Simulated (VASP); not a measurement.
A run of VASP 6.6.1 is set up as follows.

The input INCAR:

```
SYSTEM = Co3Si2
PREC = Accurate
ENCUT = 600
EDIFF = 1E-7
ISMEAR = 0
SIGMA = 0.1
LREAL = .False.
LASPH = .True.
NELM = 100
ALGO = Fast
ISIF = 3
LWAVE = .False.
LCHARG = .False.
GGA = PE
IBRION = 2
NSW = 100
EDIFFG = -0.01
```

Contents of KPOINTS:

```
Automatic mesh
0
Gamma
  12 12 8
  0 0 0
```

POSCAR

```
Co3Si2
1.0
    3.7666838455      0.0000000000      0.0000000000
   -1.8833419228      3.2620438983      0.0000000000
    0.0000000000      0.0000000000      4.7206751093
Co Si
3 2
Direct
    0.0000000000      0.0000000000      0.0000000000
    0.3333333333      0.6666666667      0.6702913388
    0.6666666667      0.3333333333      0.3297086612
    0.3333333333      0.6666666667      0.1878224798
    0.6666666667      0.3333333333      0.8121775202
```

Potentials or basis: VASP PAW PBE potentials, release 64 (Co, Si).

Command:

```console
$ cat potpaw_PBE.64/Co/POTCAR potpaw_PBE.64/Si/POTCAR > POTCAR
$ mpirun -np 1 vasp_std > vasp.out
```

**Question.** Estimate the band gap on the k mesh.

**Answer.** Zero (an odd number of electrons rules out a gap without spin polarisation).

Forces on the atoms (eV/Å):
```
Co   0.000  0.000  0.000
Co   0.000  0.000  0.008
Co   0.000  0.000 -0.008
Si   0.000  0.000 -0.001
Si   0.000  0.000  0.001
```

Caveat: the run has no spin polarisation. Spin polarisation is off, so any magnetic state and its effect on volume and gap are missing.

The PBE cell relaxation behind this (5 atoms in its input) needed 16 min (wall time) on one MPI rank of Intel Xeon 8259CL. The host was shared with other jobs.
